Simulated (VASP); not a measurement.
Co, 3 atoms in the cell. Symmetry: P6/mmm, No. 191, hexagonal system. The conventional cell has a = 3.060 Å, b = 3.060 Å, c = 1.841 Å, α = 90.00°, β = 90.00°, γ = 120.00°. Co (site symmetry 6/mmm) has 14 Co at 1.84 to 1.99 Å within 2.4 Å. Within 2.3 Å of Co (site symmetry -6m2) lie 11 Co at 1.77 to 1.99 Å. This isn't the form of Co at room conditions, which is hcp.

* Program: VASP 6.6.1
* Task: single point
* Functional: PBE
* Potentials or basis: VASP PAW PBE potentials, release 64 (Co_sv)
* Cutoff: 510 eV
* k mesh: 10 × 10 × 14
* Occupations: fermi-dirac, width 0.05 eV
* Spin: collinear spin, ferromagnetic start
* Starting moments: [1.7, 1.7, 1.7] μB
* Dipole correction: no
* k mesh for the DOS: 15 × 15 × 21
* Occupations for the DOS: tetrahedron
* Further INCAR settings: ALGO = Normal; EDIFF = 1e-06

Potentials or basis: VASP PAW PBE potentials, release 64 (Co_sv).

Command:

```bash
$ cat potpaw_PBE.64/Co_sv/POTCAR > POTCAR
$ cp INCAR.step1 INCAR
$ cp KPOINTS.step1 KPOINTS
$ mpirun -np 1 vasp_std > vasp.out
$ cp INCAR.step2 INCAR
$ cp KPOINTS.step2 KPOINTS
$ mpirun -np 1 vasp_std > vasp.out
```

Hardware: 1 thread of AMD EPYC 9R14 (Zen 4), with other jobs on the host.

**Question.** Estimate the wall time of this run.

**Answer.** Wall time 3.8 min on 1 thread of AMD EPYC 9R14 (Zen 4), on a shared host, peak memory 0.3 GiB. Counts: k points 297.
